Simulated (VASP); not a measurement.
Set up this calculation in VASP 6.6.1, as the native input.

```
Task                   : single point
Functional             : PBE
Potentials or basis    : VASP PAW PBE potentials, release 64 (Ta_pv, Al, B)
Cutoff                 : 500 eV
k mesh                 : 4 × 4 × 4
Occupations            : gaussian, width 0.2 eV
Spin                   : no spin polarisation
Dipole correction      : no
Further INCAR settings : ALGO = Normal; EDIFF = 1e-06; NBANDS = 42
```

The structure of Ta5AlB2 lies in POSCAR:

```
Ta5AlB2
1.0
   -2.1815264561      2.1815264561      6.2189724653
    2.1815264561     -2.1815264561      6.2189724653
    2.1815264561      2.1815264561     -6.2189724653
Ta Al B
5 1 2
Direct
    0.6453134719      0.1453134719      0.5000000000
    0.8546865281      0.3546865281      0.5000000000
    0.3546865281      0.8546865281      0.5000000000
    0.1453134719      0.6453134719      0.5000000000
    0.0000000000      0.0000000000      0.0000000000
    0.5000000000      0.5000000000      0.0000000000
    0.2331399142      0.2331399142      0.0000000000
    0.7668600858      0.7668600858      0.0000000000
```

The cell was generated, and may not be a known phase.

One way to write it, as run:

INCAR

```
SYSTEM = Ta5AlB2
PREC = Accurate ; ENCUT = 500
EDIFF = 1E-6 ; ISMEAR = 0
SIGMA = 0.2 ; LREAL = .FALSE.
LASPH = .TRUE. ; NELM = 120
ALGO = Normal ; ISIF = 2
LWAVE = .FALSE. ; LCHARG = .FALSE.
GGA = PE ; NBANDS = 42
GGA_COMPAT = .FALSE.
```

KPOINTS

```
Automatic mesh
0
G
  4 4 4
  0 0 0
```

Potentials or basis: VASP PAW PBE potentials, release 64 (Ta_pv, Al, B).

The run is started by

```bash
$ cat potpaw_PBE.64/Ta_pv/POTCAR potpaw_PBE.64/Al/POTCAR potpaw_PBE.64/B/POTCAR > POTCAR
$ mpirun -np 1 vasp_std > vasp.out
```

Results of the run:

```yaml
Pressure: -0.3 GPa
Largest_force: 0.053 eV/Å
Band_gap_on_the_k_mesh: zero (bands 32 and 33 overlap by 0.65 eV)
```

Caveat: the k points lie up to 0.38 Å⁻¹ apart, too coarse for converged energies and pressures of a metal; spin-orbit coupling is left out, which moves the levels of the heavy elements.

Wall time 2.4 min on 1 thread of Intel(R) Xeon(R) Processor (Emerald Rapids), on a shared host, peak memory 0.41 GiB.
